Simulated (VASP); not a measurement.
# SnS2: single point with HSE06

The system is SnS2, a slab with vacuum.

```
S Sn
1.0
     3.71266    0.00000    0.00000
    -1.85633    3.21526    0.00000
     0.00000    0.00000   24.32000
S Sn
2 1
Direct
  0.33333 0.66667 0.31248
  0.66667 0.33333 0.43298
  0.00000 0.00000 0.37270
```

```
Program                            : VASP 6.6.1
Task                               : single point
Functional                         : HSE06
Potentials or basis                : VASP PAW PBE potentials, release 64 (S, Sn_d)
Cutoff                             : 400 eV
k mesh                             : 6 × 6 × 1
Occupations                        : gaussian, width 0.04 eV
Spin                               : no spin polarisation
Dipole correction                  : yes
Grid for exact exchange (PRECFOCK) : Normal
Further INCAR settings             : ALGO = Normal; EDIFF = 1e-06; NBANDS = 20
Share of exact exchange            : 0.25
Screening parameter                : 0.2079 1/Å
```

- Largest force: 0.401 eV/Å
- Band gap on the k mesh: 2.42 eV (least direct gap 2.66 eV)

Forces on the atoms (eV/Å):
```
S    0.000  0.000  0.384
S    0.000  0.000 -0.401
Sn   0.000  0.000  0.017
```

Levels at points of the mesh, in eV from the valence-band top:
```csv
k point,band 10,band 11,band 12,band 13,band 14,band 15,band 16,band 17
"(0.00, 0.00, 0.00)",-0.55,-0.55,-0.12,-0.12,3.21,4.68,6.45,6.45
"(0.50, 0.00, 0.00)",-2.41,-2.11,-0.51,-0.24,2.42,5.80,7.43,7.62
```

Run time: 19 min on 1 thread of Intel(R) Xeon(R) 6975P-C (Granite Rapids), on a shared host, peak memory 0.42 GiB.

Caveat: the PAW data sets were made with another functional, which shifts forces and pressure a little; spin-orbit coupling is left out, which moves the levels of the heavy elements.
